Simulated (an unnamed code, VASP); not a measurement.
# HfN in VASP and in the unnamed code

```xyz
2
Lattice="0.0000 2.2560 2.2560 2.2560 0.0000 2.2560 2.2560 2.2560 0.0000" Properties=species:S:1:pos:R:3 pbc="T T T"
Hf    0.0000    0.0000    0.0000
N     2.2560    2.2560    2.2560
```

Alike in both runs: task relaxation of cell and atoms; functional r2SCAN; k mesh 18 × 18 × 18; occupations fermi-dirac, width 0.08 eV; no spin polarisation.

|  | VASP | unnamed code |
| --- | --- | --- |
| version | VASP 6.6.1 | unnamed code |
| potentials or method | VASP PAW PBE potentials, release 64 (Hf_pv, N) | PAW with the unnamed code's default frozen-core files, scalar-relativistic |
| plane-wave cutoff (eV) | 600 | 500 |
| valence electrons in the cell | 15 | 31 |

VASP gave:

| Item | Value |
| --- | --- |
| relaxed volume (Å³/atom) | 11.48 |
| relaxed length of the cell vector where the two differ most in proportion (Å) | 3.190 |

Task: Estimate the unnamed code's values.

Result: Relaxed volume (Å³/atom): 11.59; relaxed length of the cell vector where the two differ most in proportion (Å): 3.200.

VASP's potentials were made for PBE, not for r2SCAN. VASP's potentials hold 15 valence electrons a cell and the unnamed code's 31, so a difference there can come from the potentials and not from the codes.

Spin-orbit coupling is off throughout.

Time and hardware:

|  | VASP | unnamed code |
| --- | --- | --- |
| wall time | not given | 35 s |
| run on | 1 core | 1 thread |
| processor | Intel Xeon 8259CL | Arm Neoverse V2 |
| launch command | `mpirun -np 1 vasp_std > vasp.out` | `dft run input.yaml --threads 1 --pin off --max-ram 2560MiB --backend cpu --events-out ev --progress --plain --runs-dir out` |

Each time is that of a single run on a host shared with other jobs, which can slow it. The unnamed code's time covers its whole relaxation, of 4 steps. The unnamed code was a development build.
